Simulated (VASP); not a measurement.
# CaSe (P6_3/mmc) in VASP: notebook

Aim: see how the results for CaSe move with the level of theory and the settings. Levels: HSE06, PBE-based screened hybrid with 15 % exact exchange, PBE-based screened hybrid with 10 % exact exchange. Tasks: single point.

All numbers are computed with VASP 6.6.1; they aren't measurements. Logs are shortened: lines on timing, memory, paths and dates and some standing lists are left out, and cuts for length are marked.

## 1. The cell of the first run

Symmetry: P6_3/mmc, No. 194, hexagonal system. Conventional cell: a = 5.006 Å, b = 5.006 Å, c = 5.876 Å, α = 90.00°, β = 90.00°, γ = 120.00°. Ca (site symmetry -6m2) has 5 Se at 2.89 to 2.94 Å within 3.8 Å. Se (site symmetry -6m2) has 5 Ca at 2.89 to 2.94 Å within 3.8 Å.

## 2. Single point, HSE06

POSCAR reads:

```
CaSe
1.0
    5.0056779919      0.0000000000      0.0000000000
   -2.5028389960      4.3350443042      0.0000000000
    0.0000000000      0.0000000000      5.8755389764
Ca Se
2 2
Direct
    0.3333333333      0.6666666667      0.2500000000
    0.6666666667      0.3333333333      0.7500000000
    0.6666666667      0.3333333333      0.2500000000
    0.3333333333      0.6666666667      0.7500000000
```

INCAR.step1 reads:

```
PREC = Accurate ; ENCUT = 520
EDIFF = 1E-5 ; ISMEAR = 0
SIGMA = 0.01 ; LREAL = F
LASPH = T ; NELM = 100
ALGO = Normal ; ISIF = 2
LWAVE = T ; LCHARG = F
NBANDS = 24 ; GGA = PE
KPAR = 2
```

INCAR.step2 reads:

```
PREC = Accurate ; ENCUT = 520
EDIFF = 1E-6 ; ISMEAR = 0
SIGMA = 0.01 ; LREAL = F
LASPH = T ; NELM = 100
ALGO = Normal ; ISIF = 2
LWAVE = F ; LCHARG = F
GGA = PE ; LHFCALC = T
HFSCREEN = 0.2079 ; PRECFOCK = Normal
NBANDS = 24 ; ISTART = 1
KPAR = 2
```

KPOINTS reads:

```
Automatic mesh
0
Gamma
  6 6 2
```

Potentials or basis: VASP PAW PBE potentials, release 64 (Ca_sv, Se).

On the command line:

```
> cat potpaw_PBE.64/Ca_sv/POTCAR potpaw_PBE.64/Se/POTCAR > POTCAR
> cp INCAR.step1 INCAR
> mpirun -np 2 vasp_std > vasp.out
> cp INCAR.step2 INCAR
> mpirun -np 2 vasp_std > vasp.out
```

OUTCAR:

```text
PREC = Accurate
   ENCUT = 520
   EDIFF = 1E-6
   ISMEAR = 0
   LREAL = F
   LASPH = T
   NELM = 100
   ISIF = 2
   GGA = PE
   LHFCALC = T
   HFSCREEN = 0.2079
   PRECFOCK = Normal
   ISTART = 1

 ion  position               nearest neighbor table
   1  0.333  0.667  0.250-   3 2.89   3 2.89   3 2.89   4 2.94   4 2.94
   2  0.667  0.333  0.750-   4 2.89   4 2.89   4 2.89   3 2.94   3 2.94
   3  0.667  0.333  0.250-   1 2.89   1 2.89   1 2.89   2 2.94   2 2.94
   4  0.333  0.667  0.750-   2 2.89   2 2.89   2 2.89   1 2.94   1 2.94

  LATTYP: Found a hexagonal cell.
 ALAT       =     5.0056779919
 C/A-ratio  =     1.1737748585

  Lattice vectors:

 A1 = (   5.0056779919,   0.0000000000,   0.0000000000)
 A2 = (  -2.5028389960,   4.3350443042,   0.0000000000)
 A3 = (   0.0000000000,   0.0000000000,   5.8755389764)

Analysis of symmetry for initial positions (statically):
=====================================================================
 Subroutine PRICEL returns:
 Original cell was already a primitive cell.

 Routine SETGRP: Setting up the symmetry group for a
 hexagonal supercell.

 Subroutine GETGRP returns: Found 24 space group operations
 (whereof 12 operations were pure point group operations)
 out of a pool of 24 trial point group operations.

The static configuration has the point symmetry D_3d.
 The point group associated with its full space group is D_6h.

Analysis of symmetry for dynamics (positions and initial velocities):
=====================================================================
 Subroutine PRICEL returns:
 Original cell was already a primitive cell.

 Routine SETGRP: Setting up the symmetry group for a
 hexagonal supercell.

 Subroutine GETGRP returns: Found 24 space group operations
 (whereof 12 operations were pure point group operations)
 out of a pool of 24 trial point group operations.

The dynamic configuration has the point symmetry D_3d.
 The point group associated with its full space group is D_6h.

 Subroutine INISYM returns: Found 24 space group operations
 (whereof 12 operations are pure point group operations),
 and found     1 'primitive' translations

----------------------------------------------------------------------------------------

[... 90 lines left out ...]
   NFREE  =      0    steps in history (QN), initial steepest desc. (CG)
   ISIF   =      2    stress and relaxation
   ISYM   =      3    0-nonsym 1-usesym 2-fastsym
   POTIM  = 0.5000    time-step for ionic-motion
   TEBEG  =    0.0;   TEEND  =   0.0 temperature during run
   PSTRESS=    0.0 pullay stress
   NELECT =      32.0000    total number of electrons
   NUPDOWN=      -1.0000    fix difference up-down
   EMIN   =  10.00;   EMAX   =-10.00  energy-range for DOS
   EFERMI =   0.00;   METHOD = LEGACY
   ISMEAR =     0;   SIGMA  =   0.01  broadening in eV -4-tet -1-fermi 0-gaus
   EFERMI_NEDOS =   21; number of points for ismear=-14 and -15
   IALGO  =     38    algorithm
   IMIX   =      1    mixing-type and parameters
     AMIX     =   0.40;   BMIX     =  1.00
     AMIX_MAG =   1.60;   BMIX_MAG =  1.00
  volume/ion in A,a.u.               =      31.87       215.10
  Fermi-wavevector in a.u.,A,eV,Ry     =   1.032659  1.951442 14.509032  1.066384
  Thomas-Fermi vector in A             =   2.166867
   LORBIT       =      0    0 simple, 1 ext, 2 COOP (PROOUT), +10 PAW based schemes
   GGA     = PE    functional components
   LHFCALC =     T    Hartree Fock is set to
   PRECFOCK=normal    Normal, Fast or Accurate (Low or Medium for compatibility)
   ENCUT4O =  -1.0   cutoff for four orbital integrals eV
   NKREDX  =     1    reduce k-point grid by
   NKREDY  =     1    reduce k-point grid by
   NKREDZ  =     1    reduce k-point grid by
   AEXX    =    0.2500 exact exchange contribution
   HFSCREEN=    0.2079 screening length (either q_TF or 0.3 A-1)
   HFSCREENC=   0.2079 screening length for correlation (either q_TF or 0.3 A-1)
   ENCUTFOCK=  -1.0 apply spherical cutoff to Coloumb kernel
   IVDW    =     0    specifies the selected vdW correction
   LEPSILON=     F    determine dielectric tensor
   LRPA    =     F    only Hartree local field effects (RPA)
 non-spin polarized calculation
 Gauss-broadening in eV      SIGMA  =   0.01
  energy-cutoff  :      520.00
  volume of cell :      127.50
 maximum number of plane-waves:      3450
 NGX is ok and might be reduce to    40

 number of electron      32.0000003 magnetization

 Free energy of the ion-electron system (eV)
  ---------------------------------------------------
  ext. energy  EPLUGINS =         0.00000000
  ---------------------------------------------------
  free energy    TOTEN  =       -20.83408968 eV

  energy without entropy =      -20.83408968  energy(sigma->0) =      -20.83408968

 E-fermi :   0.6774     XC(G=0):  -6.7268

 val. band max:        0.6026503843   @ k =   0.0000   0.0000   0.0000
 cond. band min:       4.0223472522   @ k =   0.0000   0.0000   0.0000
 fundamental gap:      3.4196968679
 Fermi energy:         0.6774172888

 k-point     1 :       0.0000    0.0000    0.0000
  band No.  band energies     occupation
      1     -42.3641      2.00000
      2     -42.3549      2.00000
      3     -21.9463      2.00000
      4     -21.9380      2.00000
      5     -21.9380      2.00000
      6     -21.9057      2.00000
[... 367 lines left out ...]
     23       7.7532      0.00000
     24       7.7532      0.00000

------------------------ aborting loop because EDIFF is reached ----------------------------------------

  FORCE on cell =-STRESS in cart. coord.  units (eV):
  Direction    XX          YY          ZZ          XY          YZ          ZX
  --------------------------------------------------------------------------------------
  -------------------------------------------------------------------------------------
  Total        0.2185565      0.2185565      0.5212758     -0.0000000      0.0000000     -0.0000000
  in kB        2.7464406      2.7464406      6.5504926     -0.0000000      0.0000000     -0.0000000
  external PRESSURE =       4.0144580 kB  Pullay stress =       0.0000000 kB

 VOLUME and BASIS-vectors are now :
 -----------------------------------------------------------------------------
  energy-cutoff  :      520.00
  volume of cell :      127.50
      direct lattice vectors                 reciprocal lattice vectors
     5.005677992  0.000000000  0.000000000     0.199773138  0.115339075  0.000000000
    -2.502838996  4.335044304  0.000000000     0.000000000  0.230678150  0.000000000
     0.000000000  0.000000000  5.875538976     0.000000000  0.000000000  0.170197152

 POSITION                                       TOTAL-FORCE (eV/Angst)
 -----------------------------------------------------------------------------------
     -0.00000      2.89003      1.46888        -0.000000      0.000000      0.000000
      2.50284      1.44501      4.40665         0.000000     -0.000000      0.000000
      2.50284      1.44501      1.46888         0.000000      0.000000     -0.000000
     -0.00000      2.89003      4.40665        -0.000000      0.000000     -0.000000
 -----------------------------------------------------------------------------------
    total drift:                               -0.000001     -0.000001     -0.000000

  FREE ENERGIE OF THE ION-ELECTRON SYSTEM (eV)
  ---------------------------------------------------
  free  energy   TOTEN  =       -20.8340896813 eV

  energy  without entropy=      -20.8340896813  energy(sigma->0) =      -20.83408968
```

OUTCAR.step1:

```text
PREC = Accurate
   ENCUT = 520
   EDIFF = 1E-5
   ISMEAR = 0
   LREAL = F
[... 597 lines left out ...]
     -0.00000      2.89003      1.46888        -0.000000      0.000000      0.000000
      2.50284      1.44501      4.40665         0.000000     -0.000000      0.000000
      2.50284      1.44501      1.46888        -0.000000      0.000000     -0.000000
     -0.00000      2.89003      4.40665         0.000000      0.000000      0.000000
 -----------------------------------------------------------------------------------
    total drift:                               -0.000000     -0.000000     -0.000000

  FREE ENERGIE OF THE ION-ELECTRON SYSTEM (eV)
  ---------------------------------------------------
  free  energy   TOTEN  =       -18.4574467093 eV

  energy  without entropy=      -18.4574467093  energy(sigma->0) =      -18.45744671
```

OSZICAR.step1:

```text
N       E                     dE             d eps       ncg     rms          rms(c)
DAV:   1     0.266300139923E+03    0.26630E+03   -0.14785E+04   680   0.119E+03
DAV:   2     0.113940460777E+01   -0.26516E+03   -0.25316E+03   768   0.326E+02
DAV:   3    -0.179112182637E+02   -0.19051E+02   -0.18909E+02  1104   0.719E+01
DAV:   4    -0.190854741477E+02   -0.11743E+01   -0.11710E+01  1120   0.156E+01
DAV:   5    -0.191261584320E+02   -0.40684E-01   -0.40681E-01   960   0.187E+00    0.613E+00
DAV:   6    -0.185249914212E+02    0.60117E+00   -0.10615E+00   904   0.353E+00    0.370E+00
DAV:   7    -0.184410815741E+02    0.83910E-01   -0.50765E-01   952   0.295E+00    0.124E+00
DAV:   8    -0.184528770778E+02   -0.11796E-01   -0.63631E-02   880   0.140E+00    0.205E-01
DAV:   9    -0.184548589285E+02   -0.19819E-02   -0.54206E-03   872   0.432E-01    0.151E-01
DAV:  10    -0.184573339989E+02   -0.24751E-02   -0.33163E-03   864   0.278E-01    0.506E-02
DAV:  11    -0.184574290087E+02   -0.95010E-04   -0.91343E-04   888   0.181E-01    0.272E-02
DAV:  12    -0.184574426274E+02   -0.13619E-04   -0.78527E-05   816   0.391E-02    0.579E-03
DAV:  13    -0.184574467093E+02   -0.40819E-05   -0.51719E-06   648   0.137E-02
   1 F= -.18457447E+02 E0= -.18457447E+02  d E =-.163809E-17
```

It took 44 min on 2 MPI ranks of Intel Xeon Platinum 8375C at 2.90GHz (Ice Lake), shared host; peak memory 0.4 GiB.

Results:

```
Free energy            : -20.8341 eV
Pressure               : 0.4 GPa
Band gap on the k mesh : 3.42 eV
```

Stress tensor (GPa, compression positive):
```
0.27 0.00 0.00
0.00 0.27 0.00
0.00 0.00 0.66
```

Caveat: the k points lie up to 0.53 Å⁻¹ apart; the PAW data sets were made with another functional, which shifts forces and pressure a little. A k mesh can miss the band edges.

## 3. Single point, PBE-based screened hybrid with 15 % exact exchange

POSCAR is that of step 2.

INCAR.step1 reads:

```
SYSTEM = CaSe
PREC = Accurate
ENCUT = 520
EDIFF = 1E-5
ISMEAR = 0
SIGMA = 0.01
LREAL = .FALSE.
LASPH = .TRUE.
NELM = 100
ALGO = Normal
ISIF = 2
LWAVE = .TRUE.
LCHARG = .FALSE.
GGA = PE
NBANDS = 24
KPAR = 2
```

INCAR.step2 reads:

```
SYSTEM = CaSe
PREC = Accurate
ENCUT = 520
EDIFF = 1E-6
ISMEAR = 0
SIGMA = 0.01
LREAL = .FALSE.
LASPH = .TRUE.
NELM = 100
ALGO = Normal
ISIF = 2
LWAVE = .FALSE.
LCHARG = .FALSE.
GGA = PE
LHFCALC = .TRUE.
AEXX = 0.15
HFSCREEN = 0.2078
PRECFOCK = Normal
ISTART = 1
NBANDS = 24
KPAR = 2
```

KPOINTS reads:

```
Automatic mesh
0
G
  6 6 2
  0 0 0
```

Potentials or basis: VASP PAW PBE potentials, release 64 (Ca_sv, Se).

On the command line:

```
> cat potpaw_PBE.64/Ca_sv/POTCAR potpaw_PBE.64/Se/POTCAR > POTCAR
> cp INCAR.step1 INCAR
> mpirun -np 2 vasp_std > vasp.out
> cp INCAR.step2 INCAR
> mpirun -np 2 vasp_std > vasp.out
```

Wall time 40 min (2 MPI ranks of Intel Xeon Platinum 8375C at 2.90GHz (Ice Lake), shared host); peak memory 0.4 GiB.

It converged, with:

```yaml
Free_energy: -19.8562 eV
Pressure: 0.5 GPa
Band_gap_on_the_k_mesh: 3.04 eV (least direct gap 3.07 eV)
```

Stress tensor (GPa, compression positive):
```
0.39 0.00 0.00
0.00 0.39 0.00
0.00 0.00 0.84
```

Levels at points of the mesh, in eV from the valence-band top:
```
           k point  band 12  band 13  band 14  band 15  band 16  band 17  band 18  band 19  band 20  band 21
(0.00, 0.00, 0.00)    -1.64    -1.64    -1.08    -1.08     0.00     3.07     4.27     4.27     5.13     5.48
(0.50, 0.00, 0.00)    -1.71    -1.67    -1.52    -1.05    -0.53     3.71     3.87     4.35     5.25     5.39
(0.00, 0.00, 0.50)    -2.03    -1.45    -1.45    -1.45    -1.45     4.33     4.33     5.80     5.80     5.80
(0.50, 0.00, 0.50)    -2.80    -1.29    -1.29    -1.08    -1.08     4.20     4.20     5.47     5.47     6.06
```

Caveat: the k points lie up to 0.53 Å⁻¹ apart; the PAW data sets were made with another functional, which shifts forces and pressure a little.

(Part 1 of 2 ends here.)
